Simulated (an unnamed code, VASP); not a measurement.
One calculation of Al2O3, two programs

Contents of INCAR:

```
PREC = Accurate
ENCUT = 600
EDIFF = 1E-6
ISMEAR = 0
SIGMA = 0.05
LREAL = F
LASPH = T
NELM = 120
ALGO = Normal
ISIF = 2
LWAVE = F
LCHARG = F
GGA = PS
NBANDS = 20
GGA_COMPAT = F
```

Contents of KPOINTS:

```
regular mesh
0
Gamma
  9 9 9
```

POSCAR

```
Al2O3
1.0
    1.5342500000      0.8857996505      5.5425666667
   -1.5342500000      0.8857996505      5.5425666667
    0.0000000000     -1.7715993010      5.5425666667
Al O
2 3
Direct
    0.8070662345      0.8070662345      0.8070662345
    0.3067220637      0.3067220637      0.3067220637
    0.9717869623      0.9717869623      0.9717869623
    0.4178883852      0.4178883852      0.4178883852
    0.1935353343      0.1935353343      0.1935353343
```

Input for the unnamed code:

```yaml
crystal:
  lattice:
    - [1.53425, 0.8857996505, 5.5425666667]
    - [-1.53425, 0.8857996505, 5.5425666667]
    - [0.0, -1.771599301, 5.5425666667]
  atoms:
    - { symbol: Al, position: [0.8070662345, 0.8070662345, 0.8070662345] }
    - { symbol: Al, position: [0.3067220637, 0.3067220637, 0.3067220637] }
    - { symbol: O, position: [0.9717869623, 0.9717869623, 0.9717869623] }
    - { symbol: O, position: [0.4178883852, 0.4178883852, 0.4178883852] }
    - { symbol: O, position: [0.1935353343, 0.1935353343, 0.1935353343] }
basis:
  ecutwfc: 520.0
kpoints:
  mp_grid: { grid: [9, 9, 9] }
hamiltonian:
  xc: pbesol
  pseudopotentials: { kind: paw, paw: { folder: soft_1 } }
scf:
  occupations: { method: gaussian, width: 0.05 }
output:
  forces: true
  stress: true
  eigenvalues: true
```

Alike in both runs: task single point; functional PBEsol; k mesh 9 × 9 × 9; occupations gaussian, width 0.05 eV; no spin polarisation.

|  | VASP | unnamed code |
| --- | --- | --- |
| version | VASP 6.6.1 | unnamed code |
| potentials or method | VASP PAW PBE potentials, release 64 (Al, O), cutoff 600 eV | scalar-relativistic, plane waves, PAW |
| valence electrons in the cell | 24 | 24 |

The unnamed code gave:

```
gap on the k mesh at the Fermi level (eV)                     : 3.90
least direct gap on the mesh (eV)                             : 3.90
pressure (GPa)                                                : 0.6
traceless stress, the component that is largest in VASP (GPa) : 12.90
rms of the force components (eV/Å)                            : 0.160
```

Problem. What did VASP give for the same quantities?

Solution. gap on the k mesh at the Fermi level (eV): 3.90; least direct gap on the mesh (eV): 3.90; pressure (GPa): 0.5; traceless stress, the component that is largest in VASP (GPa): 12.93; rms of the force components (eV/Å): 0.164.

VASP's potentials were made for PBE, not for PBEsol, and the unnamed code warns of the same on its side. Atom by atom the forces differ by 0.004 eV/Å (rms over components). The functional is the same, so the differences come from potentials, cutoffs and numerics.

Time and hardware:

|  | unnamed code | VASP |
| --- | --- | --- |
| wall time | 3.7 s | not given |
| run on | 1 thread | 1 core |
| processor | Intel Xeon 6975P-C (Granite Rapids) | Intel Xeon 8259CL |
| launch command | `dft run input.yaml --threads 1 --pin off --max-ram 2048MiB --backend cpu --events-out ev --progress --plain --runs-dir out` | `mpirun -np 1 vasp_std > vasp.out` |

Each run was timed once on a host shared with other jobs, which can slow it. A run may also have computed things that aren't shown. The unnamed code was a development build.
